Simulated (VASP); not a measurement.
Write the native input for VASP 6.6.1 that does the following.

| Quantity | Value |
| --- | --- |
| Task | single point |
| Functional | r2SCAN |
| Potentials or basis | VASP PAW PBE potentials, release 64 (Cr_pv, O, Se) |
| Cutoff | 520 eV |
| k mesh | 12 × 12 × 1 |
| Occupations | fermi-dirac, width 0.02 eV |
| Spin | no spin polarisation |
| Dipole correction | yes |
| Further INCAR settings | ALGO = Normal; EDIFF = 1e-06; NBANDS = 19 |

CrSeO, a slab with vacuum:

```
Cr O Se
1.0
     2.91795    0.00000    0.00000
    -1.45897    2.52702    0.00000
     0.00000    0.00000   29.63752
Cr O Se
1 1 1
Cartesian
  0.0000 1.6847 9.2437
  1.4590 0.8423 10.2171
  1.4590 0.8423 7.5391
```

The input as run:

POSCAR

```
CrSeO
1.0
    2.9179466030      0.0000000000      0.0000000000
   -1.4589733015      2.5270158851      0.0000000000
    0.0000000000      0.0000000000     29.6375219608
Cr O Se
1 1 1
Direct
    0.3333333333      0.6666666667      0.3118933579
    0.6666666667      0.3333333333      0.3447368702
    0.6666666667      0.3333333333      0.2543771104
```

INCAR.step1

```
SYSTEM = CrSeO
ALGO = Normal ; DIPOL = 0.5 0.5 0.304
EDIFF = 1E-4 ; ENCUT = 520
GGA = PE ; IDIPOL = 3
ISMEAR = -1 ; LASPH = .TRUE.
LCHARG = .FALSE. ; LDIPOL = .TRUE.
LREAL = .FALSE. ; LWAVE = .TRUE.
NBANDS = 19 ; NELM = 100
PREC = Accurate ; SIGMA = 0.02
```

INCAR.step2

```
SYSTEM = CrSeO
ALGO = Normal ; DIPOL = 0.5 0.5 0.304
EDIFF = 1E-6 ; ENCUT = 520
IDIPOL = 3 ; ISIF = 2
ISMEAR = -1 ; ISTART = 1
LASPH = .TRUE. ; LCHARG = .FALSE.
LDIPOL = .TRUE. ; LMIXTAU = .TRUE.
LREAL = .FALSE. ; LWAVE = .FALSE.
METAGGA = R2SCAN ; NBANDS = 19
NELM = 100 ; PREC = Accurate
SIGMA = 0.02
```

KPOINTS

```
k-points
0
G
  12 12 1
  0 0 0
```

Potentials or basis: VASP PAW PBE potentials, release 64 (Cr_pv, O, Se).

Command:

```console
$ cat potpaw_PBE.64/Cr_pv/POTCAR potpaw_PBE.64/O/POTCAR potpaw_PBE.64/Se/POTCAR > POTCAR
$ cp INCAR.step1 INCAR
$ mpirun -np 1 vasp_std > vasp.out
$ cp INCAR.step2 INCAR
$ mpirun -np 1 vasp_std > vasp.out
```

Results of the run:

```yaml
Largest_force: 0.074 eV/Å
Band_gap_on_the_k_mesh: zero (bands 12 and 13 overlap by 0.32 eV)
```

Caveat: the PAW data sets were made with another functional, which shifts forces and pressure a little; the run has no spin polarisation; semilocal functionals often make such compounds metallic where correlation or magnetic order opens a gap, which also shifts bond lengths.

Run time: 4.8 min on 1 thread of Intel(R) Xeon(R) 6975P-C (Granite Rapids), with other jobs on the host, peak memory 0.43 GiB.
